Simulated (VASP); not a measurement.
Input of a VASP 6.6.1 run:

The input POSCAR:

```
SnO2
1.0
    0.0000000000      0.0000000000     -3.2007107590
   -4.7598182097      0.0000000000      0.0000000000
    0.0000000000      9.5201150501     -1.6003553795
Sn O
4 8
Direct
    0.0242500000      0.5000000000      0.9515000000
    0.2742500000      0.5000000000      0.4515000000
    0.8992500000      0.0000000000      0.2015000000
    0.6492500000      0.0000000000      0.7015000000
   -0.4272395546      0.6941376349      0.8544791092
   -0.1772395546      0.6941376349      0.3544791092
    0.1007395546      0.1941376349      0.7985208908
    0.3507395546      0.1941376349      0.2985208908
    0.4477604454      0.8058623651      0.1044791092
    0.1977604454      0.8058623651      0.6044791092
    0.9757395546      0.3058623651      0.0485208908
    0.7257395546      0.3058623651      0.5485208908
```

Contents of INCAR.step1:

```
ALGO = Normal
EDIFF = 1E-4
ENCUT = 520
GGA = PE
ISMEAR = 0
ISYM = 0
KPAR = 4
LASPH = True
LCHARG = False
LREAL = False
LWAVE = True
NBANDS = 64
NELM = 100
PREC = Accurate
SIGMA = 0.05
```

File INCAR.step2:

```
ALGO = Normal
EDIFF = 1E-6
ENCUT = 520
ISIF = 2
ISMEAR = 0
ISTART = 1
ISYM = 0
KPAR = 4
LASPH = True
LCHARG = False
LMIXTAU = True
LREAL = False
LWAVE = False
METAGGA = R2SCAN
NBANDS = 64
NELM = 100
PREC = Accurate
SIGMA = 0.05
```

Contents of KPOINTS:

```
k-points
0
Gamma
  8 6 3
```

Potentials or basis: VASP PAW PBE potentials, release 64 (Sn_d, O).

Run with:

```sh
$ cat potpaw_PBE.64/Sn_d/POTCAR potpaw_PBE.64/O/POTCAR > POTCAR
$ cp INCAR.step1 INCAR
$ mpirun -np 4 vasp_std > vasp.out
$ cp INCAR.step2 INCAR
$ mpirun -np 4 vasp_std > vasp.out
```

Q: Predict the largest force.

A: 67.480 eV/Å.

Q: Predict the band gap on the k mesh.

A: 1.50 eV.

Q: Predict the pressure.

A: 34.9 GPa.

Stress tensor (GPa, compression positive):
```
50.26 45.81  0.00
45.81 56.82  0.00
 0.00  0.00 -2.44
```

Caveat: the cell differs from its parent crystal (the part above a cut slid along it); atoms lie so close that the PAW spheres overlap strongly, which falsifies energies and pressures; the stress differs along the axes, from -2 to 57 GPa; the PAW data sets were made with another functional, which shifts forces and pressure a little; spin-orbit coupling is left out, which moves the levels of the heavy elements.

Timing: the r2SCAN single point behind this (12 atoms in its input) needed 15 min (wall time) on 4 MPI ranks of virtual AMD Turin. The host was shared with other jobs.
